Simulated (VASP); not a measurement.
# HfBe2Si2 in VASP: notebook

The runs below take HfBe2Si2 through single point, with PBE.

Everything below comes from runs of VASP 6.6.1. Logs are shortened: lines on timing, memory, paths and dates and some standing lists are left out, and cuts for length are marked.

**1. The cell of the first run**

The typed cell holds 5 atoms: a = 3.799 Å, b = 3.785 Å, c = 5.745 Å, α = 90.32°, β = 96.32°, γ = 119.86°.

**2. Single point, PBE**

Contents of INCAR:

```
SYSTEM = HfBe2Si2
PREC = Accurate
ENCUT = 520
EDIFF = 1E-6
ISMEAR = 0
SIGMA = 0.1
LREAL = .False.
LASPH = .True.
NELM = 60
ALGO = Normal
ISIF = 2
LWAVE = .False.
LCHARG = .False.
GGA = PE
NBANDS = 19
```

Contents of KPOINTS:

```
regular mesh
0
Gamma
  6 6 4
  0 0 0
```

Contents of POSCAR:

```
HfBe2Si2
1.0
    3.7984871314     -0.0092536945     -0.0711942771
   -1.8752069877      3.2864937790      0.1050225972
   -0.5270850743     -0.5200406808      5.6966671764
Hf Be Si
1 2 2
Direct
    0.0000000000      0.0000000000      0.0000000000
    0.5822974371      0.2875696660      0.6920080896
    0.4177025629      0.7124303340      0.3079919104
    0.7553760477      0.3807859063      0.3026800902
    0.2446239523      0.6192140937      0.6973199098
```

Potentials or basis: VASP PAW PBE potentials, release 64 (Hf_pv, Be, Si).

The run is started by

```
> cat potpaw_PBE.64/Hf_pv/POTCAR potpaw_PBE.64/Be/POTCAR potpaw_PBE.64/Si/POTCAR > POTCAR
> mpirun -np 1 vasp_std > vasp.out
```

OUTCAR:

```text
SYSTEM = HfBe2Si2
   PREC = Accurate
   ENCUT = 520
   EDIFF = 1E-6
   ISMEAR = 0
   LREAL = .False.
   LASPH = .True.
   NELM = 60
   ISIF = 2
   GGA = PE

 ion  position               nearest neighbor table
   1  0.000  0.000  0.000-   5 2.76   4 2.76   5 2.76   4 2.76   2 2.77   3 2.77   2 2.82   3 2.82
                             3 2.83   2 2.83   4 2.84   5 2.84
   2  0.582  0.288  0.692-   5 2.18   5 2.20   5 2.20   4 2.38   1 2.77   1 2.82   1 2.83
   3  0.418  0.712  0.308-   4 2.18   4 2.20   4 2.20   5 2.38   1 2.77   1 2.82   1 2.83
   4  0.755  0.381  0.303-   3 2.18   3 2.20   3 2.20   2 2.38   5 2.61   1 2.76   1 2.76   1 2.84

   5  0.245  0.619  0.697-   2 2.18   2 2.20   2 2.20   3 2.38   4 2.61   1 2.76   1 2.76   1 2.84

  LATTYP: Found a triclinic cell.
 ALAT       =     3.8000596624
 B/A-ratio  =     0.9961151142
 C/A-ratio  =     1.5117096428
 COS(alpha) =     0.0056306394
 COS(beta)  =     0.1156824569
 COS(gamma) =     0.4982937406

  Lattice vectors:

 A1 = (  -1.9232801437,  -3.2772400845,  -0.0338283201)
 A2 = (   1.8752069877,  -3.2864937790,  -0.1050225972)
 A3 = (  -0.5270850743,  -0.5200406808,   5.6966671764)

Analysis of symmetry for initial positions (statically):
=====================================================================
 Subroutine PRICEL returns:
 Original cell was already a primitive cell.

 Routine SETGRP: Setting up the symmetry group for a
 triclinic supercell.

 Subroutine GETGRP returns: Found  2 space group operations
 (whereof  2 operations were pure point group operations)
 out of a pool of  2 trial point group operations.

The static configuration has the point symmetry S_2 .

Analysis of symmetry for dynamics (positions and initial velocities):
=====================================================================
 Subroutine PRICEL returns:
 Original cell was already a primitive cell.

 Routine SETGRP: Setting up the symmetry group for a
 triclinic supercell.

 Subroutine GETGRP returns: Found  2 space group operations
 (whereof  2 operations were pure point group operations)
 out of a pool of  2 trial point group operations.

The dynamic configuration has the point symmetry S_2 .

 Subroutine INISYM returns: Found  2 space group operations
 (whereof  2 operations are pure point group operations),
 and found     1 'primitive' translations

----------------------------------------------------------------------------------------

                                     Primitive cell

  volume of cell :      71.0319

  direct lattice vectors                    reciprocal lattice vectors
     3.798487131 -0.009253694 -0.071194277     0.264341578  0.149609941  0.038115928
    -1.875206988  3.286493779  0.105022597     0.001263364  0.304105618  0.027878264
    -0.527085074 -0.520040681  5.696667176     0.003280326 -0.003736674  0.175503633

  length of vectors
     3.799165533  3.785296864  5.744586835     0.306124857  0.305383399  0.175574055

  position of ions in fractional coordinates (direct lattice)
     0.000000000  0.000000000  0.000000000
     0.582297437  0.287569666  0.692008090
     0.417702563  0.712430334  0.307991910
     0.755376048  0.380785906  0.302680090
     0.244623952  0.619214094  0.697319910

  ion indices of the primitive-cell ions
   primitive index   ion index
                 1           1
                 2           2
                 3           3
                 4           4
                 5           5

----------------------------------------------------------------------------------------

 KPOINTS: regular mesh

Automatic generation of k-mesh.
 Grid dimensions read from file:
 generate k-points for:    6    6    4

 Generating k-lattice:

  Cartesian coordinates                     Fractional coordinates (reciprocal lattice)
     0.044056930  0.024934990  0.006352655     0.166666667  0.000000000  0.000000000
     0.000210561  0.050684270  0.004646377     0.000000000  0.166666667  0.000000000
     0.000820082 -0.000934169  0.043875908     0.000000000  0.000000000  0.250000000

  Length of vectors
     0.051020809  0.050897233  0.043893514

  Shift w.r.t. Gamma in fractional coordinates (k-lattice)
     0.000000000  0.000000000  0.000000000

 Subroutine IBZKPT returns following result:
 ===========================================

 Found     76 irreducible k-points:

 Following reciprocal coordinates:
            Coordinates               Weight
  0.000000  0.000000  0.000000      1.000000
  0.166667 -0.000000  0.000000      2.000000
  0.333333  0.000000  0.000000      2.000000
  0.500000 -0.000000 -0.000000      1.000000
 -0.000000  0.166667 -0.000000      2.000000
  0.166667  0.166667  0.000000      2.000000
[... 16 lines left out ...]
  0.333333 -0.000000  0.250000      2.000000
  0.500000 -0.000000  0.250000      2.000000
 [... further k-points ...]
   k-points           NKPTS =     76   k-points in BZ     NKDIM =     76   number of bands    NBANDS=     19
   number of dos      NEDOS =    301   number of ions     NIONS =      5
   total plane-waves  NPLWV =  37632
   dimension x,y,z NGX =    28 NGY =   28 NGZ =   48
   dimension x,y,z NGXF=    56 NGYF=   56 NGZF=   96
   ions per type =               1   2   2
   NGX,Y,Z   is equivalent  to a cutoff of  12.25, 12.30, 13.89 a.u.
   NGXF,Y,Z  is equivalent  to a cutoff of  24.50, 24.59, 27.78 a.u.
 SYSTEM =  HfBe2Si2
   PREC   = accura    normal or accurate (medium, high low for compatibility)
   ISTART =      0    job   : 0-new  1-cont  2-samecut
   ICHARG =      2    charge: 1-file 2-atom 10-const
   ISPIN  =      1    spin polarized calculation?
   LNONCOLLINEAR =      F non collinear calculations
   LSORBIT =      F    spin-orbit coupling
   LASPH  =      T    aspherical Exc in radial PAW
   ENCUT  =  520.0 eV  38.22 Ry    6.18 a.u.   7.06  7.04 10.68*2*pi/ulx,y,z
   NELM   =     60;   NELMIN=  2; NELMDL= -5     # of ELM steps
   EDIFF  = 0.1E-05   stopping-criterion for ELM
   LREAL  =      F    real-space projection
   EDIFFG = 0.1E-04   stopping-criterion for IOM
   NSW    =      0    number of steps for IOM
   IBRION =     -1    ionic relax: 0-MD 1-quasi-New 2-CG
   NFREE  =      0    steps in history (QN), initial steepest desc. (CG)
   ISIF   =      2    stress and relaxation
   ISYM   =      2    0-nonsym 1-usesym 2-fastsym
   POTIM  = 0.5000    time-step for ionic-motion
   TEBEG  =    0.0;   TEEND  =   0.0 temperature during run
   PSTRESS=    0.0 pullay stress
   NELECT =      22.0000    total number of electrons
   NUPDOWN=      -1.0000    fix difference up-down
   EMIN   =  10.00;   EMAX   =-10.00  energy-range for DOS
   EFERMI =   0.00;   METHOD = LEGACY
   ISMEAR =     0;   SIGMA  =   0.10  broadening in eV -4-tet -1-fermi 0-gaus
   EFERMI_NEDOS =   21; number of points for ismear=-14 and -15
   IALGO  =     38    algorithm
   IMIX   =      4    mixing-type and parameters
     AMIX     =   0.40;   BMIX     =  1.00
     AMIX_MAG =   1.60;   BMIX_MAG =  1.00
  volume/ion in A,a.u.               =      14.21        95.87
  Fermi-wavevector in a.u.,A,eV,Ry     =   1.107638  2.093133 16.692480  1.226863
  Thomas-Fermi vector in A             =   2.244155
   LORBIT       =      0    0 simple, 1 ext, 2 COOP (PROOUT), +10 PAW based schemes
   GGA     = PE    functional components
   LHFCALC =     F    Hartree Fock is set to
   AEXX    =    0.0000 exact exchange contribution
   IVDW    =     0    specifies the selected vdW correction
   LEPSILON=     F    determine dielectric tensor
   LRPA    =     F    only Hartree local field effects (RPA)
 non-spin polarized calculation
 Gauss-broadening in eV      SIGMA  =   0.10
  energy-cutoff  :      520.00
  volume of cell :       71.03
 maximum number of plane-waves:      1928
   NGX = 15   NGY = 15   NGZ = 21

 number of electron      22.0000000 magnetization

 Free energy of the ion-electron system (eV)
  ---------------------------------------------------
  ext. energy  EPLUGINS =         0.00000000
  ---------------------------------------------------
  free energy    TOTEN  =       -29.39592176 eV

  energy without entropy =      -29.38923077  energy(sigma->0) =      -29.39257626

 E-fermi :   6.8253     XC(G=0): -10.7324

 val. band max:        6.8084464374   @ k =   0.5000   0.1667   0.5000
 cond. band min:       6.8267249249   @ k =  -0.1667   0.1667  -0.0000
 fundamental gap:      0.0182784874
 Fermi energy:         6.8253485328

 k-point     1 :       0.0000    0.0000    0.0000
  band No.  band energies     occupation
      1     -24.1666      2.00000
      2     -24.1271      2.00000
      3     -24.1040      2.00000
      4      -4.8250      2.00000
      5      -0.7902      2.00000
      6       0.4704      2.00000
[... 11 lines left out ...]
     18      10.1577      0.00000
     19      11.2939      0.00000

 k-point     2 :       0.1667   -0.0000    0.0000
  band No.  band energies     occupation
      1     -24.1666      2.00000
      2     -24.1337      2.00000
      3     -24.1269      2.00000
      4      -4.4718      2.00000
      5      -0.7721      2.00000
      6       0.9709      2.00000
[... 11 lines left out ...]
     18      11.7410      0.00000
     19      12.0057      0.00000

 k-point     3 :       0.3333    0.0000    0.0000
  band No.  band energies     occupation
      1     -24.1968      2.00000
      2     -24.1467      2.00000
      3     -24.1419      2.00000
      4      -3.4977      2.00000
      5      -0.8008      2.00000
      6       1.5043      2.00000
[... 11 lines left out ...]
     18      12.6558      0.00000
     19      13.5967      0.00000

 k-point     4 :       0.5000   -0.0000   -0.0000
  band No.  band energies     occupation
      1     -24.2215      2.00000
      2     -24.1532      2.00000
      3     -24.1395      2.00000
      4      -2.5126      2.00000
      5      -1.4020      2.00000
      6       1.4045      2.00000
[... 407 lines left out ...]
     18      11.7909      0.00000
     19      12.9694      0.00000

 k-point    23 :       0.3333   -0.0000    0.2500
  band No.  band energies     occupation
      1     -24.1968      2.00000
      2     -24.1467      2.00000
      3     -24.1422      2.00000
      4      -3.2356      2.00000
      5      -1.3291      2.00000
      6       0.9033      2.00000
[... 11 lines left out ...]
     18      12.0150      0.00000
     19      14.1032      0.00000

 k-point    24 :       0.5000   -0.0000    0.2500
  band No.  band energies     occupation
      1     -24.2215      2.00000
      2     -24.1532      2.00000
      3     -24.1397      2.00000
      4      -2.3300      2.00000
      5      -1.4473      2.00000
      6       0.6973      2.00000
[... 11 lines left out ...]
     18      12.4221      0.00000
     19      13.8755      0.00000

 [... further k-points ...]
[... 5 lines left out ...]
  --------------------------------------------------------------------------------------
  -------------------------------------------------------------------------------------
  Total       -0.0734170     -0.0360280      0.0776786     -0.0163580      0.0202435     -0.0140604
  in kB       -1.6559748     -0.8126382      1.7520997     -0.3689670      0.4566064     -0.3171420
  external PRESSURE =      -0.2388378 kB  Pullay stress =       0.0000000 kB

 VOLUME and BASIS-vectors are now :
 -----------------------------------------------------------------------------
  energy-cutoff  :      520.00
  volume of cell :       71.03
      direct lattice vectors                 reciprocal lattice vectors
     3.798487131 -0.009253694 -0.071194277     0.264341578  0.149609941  0.038115928
    -1.875206988  3.286493779  0.105022597     0.001263364  0.304105618  0.027878264
    -0.527085074 -0.520040681  5.696667176     0.003280326 -0.003736674  0.175503633

 POSITION                                       TOTAL-FORCE (eV/Angst)
 -----------------------------------------------------------------------------------
      0.00000      0.00000      0.00000        -0.000000     -0.000000      0.000000
      1.30785      0.57984      3.93088        -0.002399     -0.006262      0.005903
      0.08835      2.17736      1.79961         0.002399      0.006262     -0.005903
      1.99570      1.08705      1.71048        -0.008488     -0.013380     -0.035215
     -0.59950      1.67014      4.02002         0.008488      0.013380      0.035215
 -----------------------------------------------------------------------------------
    total drift:                               -0.000000     -0.000000      0.000000

  FREE ENERGIE OF THE ION-ELECTRON SYSTEM (eV)
  ---------------------------------------------------
  free  energy   TOTEN  =       -29.3959217564 eV

  energy  without entropy=      -29.3892307686  energy(sigma->0) =      -29.39257626
```

Wall time 44 s (1 thread of Intel Xeon Platinum 8559C (Emerald Rapids), shared host); peak memory 0.25 GiB.

Results:

| Property | Result |
| --- | --- |
| Free energy | -29.3959 eV |
| Pressure | 0.0 GPa |
| Largest force | 0.039 eV/Å |
| Band gap on the k mesh | zero (bands 11 and 12 overlap by 1.12 eV) |

Forces in eV/Å, atoms in the order of the input:
```
Hf   0.000  0.000  0.000
Be  -0.002 -0.006  0.006
Be   0.002  0.006 -0.006
Si  -0.008 -0.013 -0.035
Si   0.008  0.013  0.035
```

Stress tensor (GPa, compression positive):
```
-0.17 -0.04 -0.03
-0.04 -0.08  0.05
-0.03  0.05  0.18
```

Caveat: spin-orbit coupling is left out, which moves the levels of the heavy elements.

**3. Single point, PBE**

Contents of INCAR:

```
  PREC = Accurate
  ENCUT = 520
  EDIFF = 1E-7
  ISMEAR = 0
  SIGMA = 0.1
  LREAL = F
  LASPH = T
  NELM = 60
  ALGO = Fast
  ISIF = 2
  LWAVE = F
  LCHARG = F
  GGA = PE
  NBANDS = 19
```

Contents of KPOINTS:

```
regular mesh
0
Gamma
  12 12 8
```

Contents of POSCAR:

```
HfBe2Si2
1.0
    3.2862248046     -1.8932802202      0.0076595690
    3.2862248046      1.8932802202      0.0076595690
   -0.7327411506      0.0000000000      5.7157647987
Hf Be Si
1 2 2
Direct
    0.0000000000      0.0000000000      0.0000000000
    0.2925221498      0.2925221498      0.6928790158
    0.7074778502      0.7074778502      0.3071209842
    0.3752839687      0.3752839687      0.3014594376
    0.6247160313      0.6247160313      0.6985405624
```

Potentials or basis: VASP PAW PBE potentials, release 64 (Hf_pv, Be, Si).

The run is started by

```
> cat potpaw_PBE.64/Hf_pv/POTCAR potpaw_PBE.64/Be/POTCAR potpaw_PBE.64/Si/POTCAR > POTCAR
> mpirun -np 1 vasp_std > vasp.out
```

Run time: 4.6 min. Hardware: 1 thread of Intel Xeon Platinum 8559C (Emerald Rapids), shared host; peak memory 0.54 GiB.

It converged, with:

```yaml
Free_energy: -29.4058 eV
Pressure: -0.1 GPa
Largest_force: 0.008 eV/Å
Band_gap_on_the_k_mesh: zero (bands 11 and 12 overlap by 1.49 eV)
```

Forces on the atoms (eV/Å):
```
Hf   0.000  0.000  0.000
Be  -0.004  0.000  0.003
Be   0.004  0.000 -0.003
Si  -0.001  0.000 -0.008
Si   0.001  0.000  0.008
```

Levels at points of the mesh, in eV from the Fermi level:
```csv
k point,band 8,band 9,band 10,band 11,band 12,band 13,band 14,band 15
"(0.00, 0.00, 0.00)",-2.10,-0.46,0.23,0.23,0.55,0.96,2.23,2.61
"(0.50, 0.00, 0.00)",-3.11,-3.00,-2.65,-2.47,0.10,2.95,3.14,3.48
"(0.50, 0.50, 0.00)",-3.45,-2.81,-2.17,-2.12,-0.83,3.01,3.39,4.13
"(0.00, 0.00, 0.50)",-1.89,-1.72,-0.75,-0.62,0.09,0.14,1.79,3.44
"(0.50, 0.00, 0.50)",-3.29,-2.60,-1.99,-1.08,1.51,1.93,2.48,2.93
"(0.50, 0.50, 0.50)",-3.44,-2.01,-1.06,-0.95,-0.06,1.82,2.65,3.26
```

Caveat: spin-orbit coupling is left out, which moves the levels of the heavy elements.
